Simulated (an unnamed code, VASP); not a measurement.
**TaBr: VASP beside the unnamed code**

```
Ta Br
1.0
     0.00000    3.04900    3.04900
     3.04900    0.00000    3.04900
     3.04900    3.04900    0.00000
Ta Br
1 1
Direct
  0.00000 0.00000 0.00000
  0.75000 0.75000 0.75000
```

Change from the starting cell: species swapped into the AgBr type (F-43m, No. 216).

Alike in both runs: task single point; functional PBE; k mesh 6 × 6 × 6; occupations gaussian, width 0.1 eV; no spin polarisation.

```csv
,VASP,unnamed code
version,VASP 6.6.1,unnamed code
potentials or method,"VASP PAW PBE potentials, release 64 (Ta_pv, Br)","scalar-relativistic, plane waves, PAW"
plane-wave cutoff (eV),500,420
valence electrons in the cell,18,20
```

```tsv
	VASP	unnamed code	unnamed code less VASP
gap on the k mesh at the Fermi level (eV)	none	none	-
pressure (GPa)	-8.9	-9.0	-0.05
```

A gap of «none» marks a metal or a gap that the smearing closes. VASP's potentials hold 18 valence electrons a cell and the unnamed code's 20, so a difference there can come from the potentials and not from the codes.

Neither program's run includes spin-orbit coupling.

Cost of the runs:

|  | VASP | unnamed code |
| --- | --- | --- |
| wall time | not given | 0.95 s |
| run on | 1 core | 1 thread |
| processor | Intel Xeon 8259CL | Intel Xeon 6975P-C (Granite Rapids) |
| launch command | `mpirun -np 1 vasp_std > vasp.out` | `dft run input.yaml --threads 1 --pin off --max-ram 2560MiB --backend cpu --events-out ev --progress --plain --runs-dir out` |

Each run was timed once on a shared host, so it is rough. A run may also have computed things that aren't shown. The unnamed code was a development build. These times show the scale of the cost.
